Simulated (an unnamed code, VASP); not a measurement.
Two plane-wave programs on KLiF2

```
Li K F
1.0
     1.62230    0.93664    5.64890
    -1.62230    0.93664    5.64890
     0.00000   -1.87328    5.64890
Li K F
1 1 2
Direct
  0.00000 0.00000 0.00000
  0.50000 0.50000 0.50000
  0.26895 0.26895 0.26895
  0.73105 0.73105 0.73105
```

Alike in both runs: task single point; functional PBE; k mesh 10 × 10 × 10; no spin polarisation.

```csv
,VASP,unnamed code
version,VASP 6.6.1,unnamed code
potentials or method,"VASP PAW PBE potentials, release 64 (Li_sv, K_sv, F)","plane waves, PAW"
plane-wave cutoff (eV),520,420
occupations,"gaussian, width 0.01 eV",fixed
valence electrons in the cell,26,26
```

VASP gave:

| Property | Result |
| --- | --- |
| gap on the k mesh at the Fermi level (eV) | 6.68 |
| rms of the force components (eV/Å) | 0.013 |

Task: What did the unnamed code give for the same quantities?

Result: gap on the k mesh at the Fermi level (eV): 6.70; rms of the force components (eV/Å): 0.000.

Atom by atom the forces differ by 0.013 eV/Å (rms over components).

Noted on VASP's run: the cutoff is under 1.25 times that of the potentials, so the pressure is a little rough.

Cost of the runs:

- unnamed code: 3.3 s of wall time on 2 threads of an Arm Neoverse V1, started by `dft run input.yaml --threads 2 --pin off --max-ram 2764MiB --backend cpu --events-out ev --progress --plain --runs-dir out`.

Each time is that of a single run on a shared host, so it is rough. A run may also have computed things that aren't shown. The unnamed code was a development build. These times show the scale of the cost.
